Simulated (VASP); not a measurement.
# PbS2 (P4_2/mnm) in VASP: further runs

The runs below take PbS2 through single point, with PBE.

All numbers are computed with VASP 6.6.1; they aren't measurements. Logs are shortened: lines on timing, memory, paths and dates and some standing lists are left out, and cuts for length are marked.

## Step 1: The cell of the first run

Symmetry: P4_2/mnm, No. 136, tetragonal system. Conventional cell: a = 6.279 Å, b = 6.279 Å, c = 3.951 Å, α = 90.00°, β = 90.00°, γ = 90.00°. Pb (site symmetry mmm) has 6 S at 2.62 to 2.72 Å within 3.5 Å. S (site symmetry m2m) has 3 Pb at 2.62 to 2.72 Å and 1 S at 3.45 Å within 3.5 Å.

## Step 2: Single point, PBE (25.96 Å³/atom)

The input, INCAR:

```
SYSTEM = PbS2
PREC = Accurate
ENCUT = 520
EDIFF = 1E-6
ISMEAR = -1
SIGMA = 0.02
LREAL = .False.
LASPH = .True.
NELM = 100
ALGO = Normal
ISIF = 2
LWAVE = .False.
LCHARG = .False.
GGA = PE
NBANDS = 35
```

The input, KPOINTS:

```
regular mesh
0
Gamma
  4 4 6
  0 0 0
```

The input, POSCAR:

```
PbS2
1.0
    6.2788711799      0.0000000000      0.0000000000
    0.0000000000      6.2788711799      0.0000000000
    0.0000000000      0.0000000000      3.9514777589
Pb S
2 4
Direct
    0.0000000000      0.0000000000      0.0000000000
    0.5000000000      0.5000000000      0.5000000000
    0.3057980111      0.3057980111      0.0000000000
    0.1942019889      0.8057980111      0.5000000000
    0.8057980111      0.1942019889      0.5000000000
    0.6942019889      0.6942019889      0.0000000000
```

Potentials or basis: VASP PAW PBE potentials, release 64 (Pb_d, S).

Run with:

```bash
cat potpaw_PBE.64/Pb_d/POTCAR potpaw_PBE.64/S/POTCAR > POTCAR
mpirun -np 1 vasp_std > vasp.out
```

OUTCAR:

```text
SYSTEM = PbS2
   PREC = Accurate
   ENCUT = 520
   EDIFF = 1E-6
   ISMEAR = -1
   LREAL = .False.
   LASPH = .True.
   NELM = 100
   ISIF = 2
   GGA = PE

 ion  position               nearest neighbor table
   1  0.000  0.000  0.000-   4 2.62   5 2.62   4 2.62   5 2.62   3 2.72   6 2.72
   2  0.500  0.500  0.500-   3 2.62   6 2.62   3 2.62   6 2.62   5 2.72   4 2.72
   3  0.306  0.306  0.000-   2 2.62   2 2.62   1 2.72
   4  0.194  0.806  0.500-   1 2.62   1 2.62   2 2.72
   5  0.806  0.194  0.500-   1 2.62   1 2.62   2 2.72
   6  0.694  0.694  0.000-   2 2.62   2 2.62   1 2.72

  LATTYP: Found a simple tetragonal cell.
 ALAT       =     6.2788711799
 C/A-ratio  =     0.6293293246

  Lattice vectors:

 A1 = (   6.2788711799,   0.0000000000,   0.0000000000)
 A2 = (   0.0000000000,   6.2788711799,   0.0000000000)
 A3 = (   0.0000000000,   0.0000000000,   3.9514777589)

Analysis of symmetry for initial positions (statically):
=====================================================================
 Subroutine PRICEL returns:
 Original cell was already a primitive cell.

 Routine SETGRP: Setting up the symmetry group for a
 simple tetragonal supercell.

 Subroutine GETGRP returns: Found 16 space group operations
 (whereof  8 operations were pure point group operations)
 out of a pool of 16 trial point group operations.

The static configuration has the point symmetry D_2h.
 The point group associated with its full space group is D_4h.

Analysis of symmetry for dynamics (positions and initial velocities):
=====================================================================
 Subroutine PRICEL returns:
 Original cell was already a primitive cell.

 Routine SETGRP: Setting up the symmetry group for a
 simple tetragonal supercell.

 Subroutine GETGRP returns: Found 16 space group operations
 (whereof  8 operations were pure point group operations)
 out of a pool of 16 trial point group operations.

The dynamic configuration has the point symmetry D_2h.
 The point group associated with its full space group is D_4h.

 Subroutine INISYM returns: Found 16 space group operations
 (whereof  8 operations are pure point group operations),
 and found     1 'primitive' translations

----------------------------------------------------------------------------------------

                                     Primitive cell

  volume of cell :     155.7839

  direct lattice vectors                    reciprocal lattice vectors
     6.278871180  0.000000000  0.000000000     0.159264296  0.000000000  0.000000000
     0.000000000  6.278871180  0.000000000     0.000000000  0.159264296  0.000000000
     0.000000000  0.000000000  3.951477759     0.000000000  0.000000000  0.253069879

  length of vectors
     6.278871180  6.278871180  3.951477759     0.159264296  0.159264296  0.253069879

  position of ions in fractional coordinates (direct lattice)
     0.000000000  0.000000000  0.000000000
     0.500000000  0.500000000  0.500000000
     0.305798011  0.305798011  0.000000000
     0.194201989  0.805798011  0.500000000
     0.805798011  0.194201989  0.500000000
     0.694201989  0.694201989  0.000000000

  ion indices of the primitive-cell ions
   primitive index   ion index
                 1           1
                 2           2
                 3           3
                 4           4
                 5           5
                 6           6

----------------------------------------------------------------------------------------

 KPOINTS: regular mesh

Automatic generation of k-mesh.
 Grid dimensions read from file:
 generate k-points for:    4    4    6

 Generating k-lattice:

  Cartesian coordinates                     Fractional coordinates (reciprocal lattice)
     0.039816074  0.000000000  0.000000000     0.250000000  0.000000000  0.000000000
     0.000000000  0.039816074  0.000000000     0.000000000  0.250000000  0.000000000
     0.000000000  0.000000000  0.042178313     0.000000000  0.000000000  0.166666667

  Length of vectors
     0.039816074  0.039816074  0.042178313

[... 52 lines left out ...]

 k-point     2 :       0.2500    0.0000    0.0000
  band No.  band energies     occupation
      1     -13.1460      2.00000
      2     -13.0417      2.00000
      3     -12.9443      2.00000
      4     -12.9443      2.00000
      5     -12.8709      2.00000
      6     -12.8546      2.00000
[... 27 lines left out ...]
     34      10.3791      0.00000
     35      10.4905      0.00000

 k-point     3 :       0.5000    0.0000    0.0000
  band No.  band energies     occupation
      1     -13.0942      2.00000
      2     -13.0942      2.00000
      3     -12.9441      2.00000
      4     -12.9441      2.00000
      5     -12.8644      2.00000
      6     -12.8644      2.00000
[... 27 lines left out ...]
     34       9.1543      0.00000
     35      11.3709      0.00000

 k-point     4 :       0.2500    0.2500    0.0000
  band No.  band energies     occupation
      1     -13.1322      2.00000
      2     -13.0583      2.00000
      3     -12.9446      2.00000
      4     -12.9441      2.00000
      5     -12.8693      2.00000
      6     -12.8582      2.00000
[... 27 lines left out ...]
     34      10.0545      0.00000
     35      10.7413      0.00000

 k-point     5 :       0.5000    0.2500    0.0000
  band No.  band energies     occupation
      1     -13.0967      2.00000
      2     -13.0967      2.00000
      3     -12.9444      2.00000
      4     -12.9444      2.00000
      5     -12.8647      2.00000
      6     -12.8647      2.00000
[... 638 lines left out ...]
 k-point    22 :       0.2500    0.2500    0.5000
  band No.  band energies     occupation
      1     -13.1625      2.00000
      2     -13.1382      2.00000
      3     -12.9771      2.00000
      4     -12.9486      2.00000
      5     -12.8441      2.00000
      6     -12.8438      2.00000
[... 27 lines left out ...]
     34      11.2049      0.00000
     35      11.2934      0.00000

 k-point    23 :       0.5000    0.2500    0.5000
  band No.  band energies     occupation
      1     -13.1515      2.00000
      2     -13.1515      2.00000
      3     -12.9623      2.00000
      4     -12.9623      2.00000
      5     -12.8440      2.00000
      6     -12.8440      2.00000
[... 27 lines left out ...]
     34      10.7909      0.00000
     35      11.6273      0.00000

 k-point    24 :       0.5000    0.5000    0.5000
  band No.  band energies     occupation
      1     -13.1386      2.00000
      2     -13.1386      2.00000
      3     -12.9774      2.00000
      4     -12.9774      2.00000
      5     -12.8438      2.00000
      6     -12.8438      2.00000
[... 27 lines left out ...]
     34      11.4034      0.00000
     35      11.4447      0.00000

------------------------ aborting loop because EDIFF is reached ----------------------------------------

  FORCE on cell =-STRESS in cart. coord.  units (eV):
  Direction    XX          YY          ZZ          XY          YZ          ZX
  --------------------------------------------------------------------------------------
  -------------------------------------------------------------------------------------
  Total        2.9898801      2.9898801      3.4803425      0.0000000      0.0000000      0.0000000
  in kB       30.7497555     30.7497555     35.7939704      0.0000000      0.0000000      0.0000000
  external PRESSURE =      32.4311605 kB  Pullay stress =       0.0000000 kB

 VOLUME and BASIS-vectors are now :
 -----------------------------------------------------------------------------
  energy-cutoff  :      520.00
  volume of cell :      155.78
      direct lattice vectors                 reciprocal lattice vectors
     6.278871180  0.000000000  0.000000000     0.159264296  0.000000000  0.000000000
     0.000000000  6.278871180  0.000000000     0.000000000  0.159264296  0.000000000
     0.000000000  0.000000000  3.951477759     0.000000000  0.000000000  0.253069879

 POSITION                                       TOTAL-FORCE (eV/Angst)
 -----------------------------------------------------------------------------------
      0.00000      0.00000      0.00000         0.000000      0.000000      0.000000
      3.13944      3.13944      1.97574         0.000000      0.000000      0.000000
      1.92007      1.92007      0.00000        -0.087510     -0.087510     -0.000000
      1.21937      5.05950      1.97574         0.087510     -0.087510     -0.000000
      5.05950      1.21937      1.97574        -0.087510      0.087510      0.000000
      4.35880      4.35880      0.00000         0.087510      0.087510      0.000000
 -----------------------------------------------------------------------------------
    total drift:                               -0.000000     -0.000000     -0.000000

  FREE ENERGIE OF THE ION-ELECTRON SYSTEM (eV)
  ---------------------------------------------------
  free  energy   TOTEN  =       -22.4985976326 eV

  energy  without entropy=      -22.4960498736  energy(sigma->0) =      -22.49732375
```

It took 84 s on 1 thread of Intel Xeon Platinum 8488C (Sapphire Rapids), shared host; peak memory 0.3 GiB.

Results:

| Quantity | Value |
| --- | --- |
| Free energy | -22.4986 eV |
| Pressure | 3.2 GPa |
| Largest force | 0.124 eV/Å |

Forces on the atoms (eV/Å):
```
Pb   0.000  0.000  0.000
Pb   0.000  0.000  0.000
S   -0.088 -0.088  0.000
S    0.088 -0.088  0.000
S   -0.088  0.088  0.000
S    0.088  0.088  0.000
```

Levels at points of the mesh, in eV from the Fermi level:
| k point | band 24 | band 25 | band 26 | band 27 | band 28 | band 29 |
| --- | --- | --- | --- | --- | --- | --- |
| (0.00, 0.00, 0.00) | -0.71 | -0.34 | -0.34 | 0.31 | 1.39 | 3.32 |
| (0.50, 0.00, 0.00) | -0.64 | -0.35 | -0.35 | 0.48 | 0.48 | 3.87 |
| (0.50, 0.50, 0.00) | -0.77 | -0.72 | -0.72 | 0.62 | 0.62 | 4.33 |
| (0.00, 0.00, 0.50) | -1.11 | -0.95 | -0.95 | 0.86 | 0.86 | 5.61 |
| (0.50, 0.00, 0.50) | -0.69 | -0.43 | -0.43 | 1.39 | 1.39 | 3.30 |
| (0.50, 0.50, 0.50) | -0.69 | -0.54 | -0.54 | 0.37 | 0.37 | 5.19 |

Caveat: the cell stands under pressure; spin-orbit coupling is left out, which moves the levels of the heavy elements.

## Step 3: Single point, PBE

This run uses another cell than the first one, of 26.70 Å³/atom.

The input, INCAR:

```
ALGO = Normal ; EDIFF = 1E-6
ENCUT = 520 ; GGA = PE
ISIF = 2 ; ISMEAR = -1
LASPH = True ; LCHARG = True
LELF = True ; LREAL = False
LVHAR = True ; LWAVE = False
NBANDS = 35 ; NELM = 80
PREC = Accurate ; SIGMA = 0.02
```

The input, KPOINTS:

```
k-points
0
Gamma
  4 4 6
```

The input, POSCAR:

```
PbS2
1.0
    6.3850437671      0.0000000000      0.0000000000
    0.0000000000      6.3850437671      0.0000000000
    0.0000000000      0.0000000000      3.9290393488
Pb S
2 4
Direct
    0.0000000000      0.0000000000      0.0000000000
    0.5000000000      0.5000000000      0.5000000000
    0.3067779322      0.3067779322      0.0000000000
    0.1932220678      0.8067779322      0.5000000000
    0.8067779322      0.1932220678      0.5000000000
    0.6932220678      0.6932220678      0.0000000000
```

Potentials or basis: VASP PAW PBE potentials, release 64 (Pb_d, S).

Run with:

```bash
cat potpaw_PBE.64/Pb_d/POTCAR potpaw_PBE.64/S/POTCAR > POTCAR
mpirun -np 1 vasp_std > vasp.out
```

Wall time 96 s (1 thread of Intel Xeon Platinum 8488C (Sapphire Rapids), shared host); peak memory 0.3 GiB.

It converged, with:

```yaml
Free_energy: -22.5569 eV
Pressure: 1.9 GPa
Largest_force: 0.111 eV/Å
Band_gap_on_the_k_mesh: zero (bands 26 and 27 overlap by 0.03 eV)
```

Forces in eV/Å, atoms in the order of the input:
```
Pb   0.000  0.000  0.000
Pb   0.000  0.000  0.000
S   -0.078 -0.078  0.000
S    0.078 -0.078  0.000
S   -0.078  0.078  0.000
S    0.078  0.078  0.000
```

Stress tensor (GPa, compression positive):
```
1.64 0.00 0.00
0.00 1.64 0.00
0.00 0.00 2.34
```

Levels at points of the mesh, in eV from the Fermi level:
```csv
k point,band 24,band 25,band 26,band 27,band 28,band 29
"(0.00, 0.00, 0.00)",-0.68,-0.37,-0.37,0.27,1.38,3.36
"(0.50, 0.00, 0.00)",-0.62,-0.44,-0.44,0.43,0.43,3.91
"(0.50, 0.50, 0.00)",-0.73,-0.73,-0.73,0.59,0.59,4.33
"(0.00, 0.00, 0.50)",-1.05,-0.92,-0.92,0.75,0.75,5.30
"(0.50, 0.00, 0.50)",-0.68,-0.50,-0.50,1.23,1.23,3.13
"(0.50, 0.50, 0.50)",-0.71,-0.55,-0.55,0.31,0.31,4.96
```

Caveat: semilocal functionals underestimate gaps, so a narrow gap can read as zero; spin-orbit coupling is left out, which moves the levels of the heavy elements.

## Step 4: Single point, PBE (26.79 Å³/atom)

This run uses another cell than the first one, of 26.79 Å³/atom.

The input, INCAR:

```
SYSTEM = PbS2
PREC     = Accurate       ! precision mode
ENCUT    = 520            ! plane-wave cutoff, eV
EDIFF    = 1E-6           ! SCF threshold, eV
ISMEAR   = -1             ! smearing method
SIGMA    = 0.02           ! smearing width, eV
LREAL    = .FALSE.        ! projectors in reciprocal space
LASPH    = .TRUE.         ! aspherical terms in the spheres
NELM     = 100            ! most SCF steps
ALGO     = Normal         ! electronic algorithm
ISIF     = 2              ! what is computed and relaxed
LWAVE    = .FALSE.        ! write WAVECAR
LCHARG   = .FALSE.        ! write CHGCAR
GGA      = PE             ! functional
NBANDS   = 35             ! bands
```

The input, KPOINTS:

```
Automatic mesh
0
G
  4 4 6
  0 0 0
```

The input, POSCAR:

```
PbS2
1.0
    6.3449694180      0.0000000000      0.0000000000
    0.0000000000      6.3449694180      0.0000000000
    0.0000000000      0.0000000000      3.9930753184
Pb S
2 4
Direct
    0.0000000000      0.0000000000      0.0000000000
    0.5000000000      0.5000000000      0.5000000000
    0.3057980111      0.3057980111      0.0000000000
    0.1942019889      0.8057980111      0.5000000000
    0.8057980111      0.1942019889      0.5000000000
    0.6942019889      0.6942019889      0.0000000000
```

Run with:

```bash
cat potpaw_PBE.64/Pb_d/POTCAR potpaw_PBE.64/S/POTCAR > POTCAR
mpirun -np 1 vasp_std > vasp.out
```

Run time: 98 s. Hardware: 1 thread of Intel Xeon Platinum 8488C (Sapphire Rapids), shared host; peak memory 0.3 GiB.

It converged, with:

| Property | Result |
| --- | --- |
| Free energy | -22.5721 eV |
| Pressure | 1.4 GPa |
| Largest force | 0.055 eV/Å |
| Band gap on the k mesh | 0.02 eV (least direct gap 0.15 eV) |

Forces on the atoms (eV/Å):
```
Pb   0.000  0.000  0.000
Pb   0.000  0.000  0.000
S   -0.039 -0.039  0.000
S    0.039 -0.039  0.000
S   -0.039  0.039  0.000
S    0.039  0.039  0.000
```

Stress tensor (GPa, compression positive):
```
1.37 0.00 0.00
0.00 1.37 0.00
0.00 0.00 1.56
```

Levels at points of the mesh, in eV from the valence-band top:
| k point | band 24 | band 25 | band 26 | band 27 | band 28 | band 29 |
| --- | --- | --- | --- | --- | --- | --- |
| (0.00, 0.00, 0.00) | -0.66 | -0.27 | -0.27 | 0.34 | 1.35 | 3.33 |
| (0.50, 0.00, 0.00) | -0.59 | -0.29 | -0.29 | 0.44 | 0.44 | 3.88 |
| (0.50, 0.50, 0.00) | -0.71 | -0.63 | -0.63 | 0.58 | 0.58 | 4.32 |
| (0.00, 0.00, 0.50) | -1.00 | -0.85 | -0.85 | 0.84 | 0.84 | 5.54 |
| (0.50, 0.00, 0.50) | -0.60 | -0.39 | -0.39 | 1.33 | 1.33 | 3.29 |
| (0.50, 0.50, 0.50) | -0.60 | -0.46 | -0.46 | 0.37 | 0.37 | 5.16 |

Caveat: spin-orbit coupling is left out, which moves the levels of the heavy elements. A k mesh can miss the band edges.

## Step 5: Single point, PBE

This run uses another cell than the first one, of 27.62 Å³/atom.

The input, INCAR:

```
ALGO = Normal
EDIFF = 1E-6
ENCUT = 520
GGA = PE
ISIF = 2
ISMEAR = -1
LASPH = True
LCHARG = False
LREAL = False
LWAVE = False
NBANDS = 35
NELM = 80
PREC = Accurate
SIGMA = 0.02
```

The input, KPOINTS:

```
k-points
0
Gamma
  4 4 6
```

POSCAR: that of step 4 with these lines changed.

```diff
@@ -2,5 +2,5 @@
 1.0
-    6.3449694180      0.0000000000      0.0000000000
-    0.0000000000      6.3449694180      0.0000000000
-    0.0000000000      0.0000000000      3.9930753184
+    6.4097184760      0.0000000000      0.0000000000
+    0.0000000000      6.4097184760      0.0000000000
+    0.0000000000      0.0000000000      4.0338237994
 Pb S
```

Run with:

```bash
cat potpaw_PBE.64/Pb_d/POTCAR potpaw_PBE.64/S/POTCAR > POTCAR
mpirun -np 1 vasp_std > vasp.out
```

Wall time 96 s (1 thread of Intel Xeon Platinum 8488C (Sapphire Rapids), shared host); peak memory 0.3 GiB.

The run converged. Its results:

* Free energy: -22.5943 eV
* Pressure: -0.1 GPa
* Largest force: 0.007 eV/Å
* Band gap on the k mesh: zero (bands 26 and 27 overlap by 0.01 eV)

Forces on the atoms (eV/Å):
```
Pb   0.000  0.000  0.000
Pb   0.000  0.000  0.000
S    0.005  0.005  0.000
S   -0.005  0.005  0.000
S    0.005 -0.005  0.000
S   -0.005 -0.005  0.000
```

Levels at points of the mesh, in eV from the Fermi level:
| k point | band 23 | band 24 | band 25 | band 26 | band 27 | band 28 | band 29 | band 30 |
| --- | --- | --- | --- | --- | --- | --- | --- | --- |
| (0.00, 0.00, 0.00) | -0.66 | -0.66 | -0.26 | -0.26 | 0.33 | 1.25 | 3.28 | 3.28 |
| (0.50, 0.00, 0.00) | -0.59 | -0.59 | -0.29 | -0.29 | 0.36 | 0.36 | 3.84 | 3.84 |
| (0.50, 0.50, 0.00) | -0.71 | -0.71 | -0.59 | -0.59 | 0.49 | 0.49 | 4.25 | 4.25 |
| (0.00, 0.00, 0.50) | -0.93 | -0.93 | -0.80 | -0.80 | 0.77 | 0.77 | 5.42 | 5.42 |
| (0.50, 0.00, 0.50) | -0.56 | -0.56 | -0.40 | -0.40 | 1.23 | 1.23 | 3.24 | 3.24 |
| (0.50, 0.50, 0.50) | -0.57 | -0.57 | -0.43 | -0.43 | 0.32 | 0.32 | 5.08 | 5.08 |

Caveat: semilocal functionals underestimate gaps, so a narrow gap can read as zero; spin-orbit coupling is left out, which moves the levels of the heavy elements.

## Step 6: Overview

```tsv
cell	gap on the mesh (eV)	pressure (GPa)	largest force (eV/Å)
a = 6.279, b = 6.279, c = 3.951 Å, 6 atoms	-	3.2	0.12
a = 6.385, b = 6.385, c = 3.929 Å, 6 atoms	none	1.9	0.11
a = 6.345, b = 6.345, c = 3.993 Å, 6 atoms	0.02	1.4	0.05
a = 6.410, b = 6.410, c = 4.034 Å, 6 atoms	none	-0.1	0.01
```

Alike in all rows: task single point; level PBE; potentials or basis VASP PAW PBE potentials, release 64 (Pb_d, S); no spin polarisation; k mesh 4 × 4 × 6; cutoff (eV) 520; smearing fermi-dirac 0.02 eV.

Caveats: spin-orbit coupling is left out, which moves the levels of the heavy elements; semilocal functionals underestimate gaps, so a narrow gap can read as zero (at least some runs); the cell stands under pressure (at least some runs).

Total energies depend on the potentials used, so only differences within one code and one set of settings carry meaning.
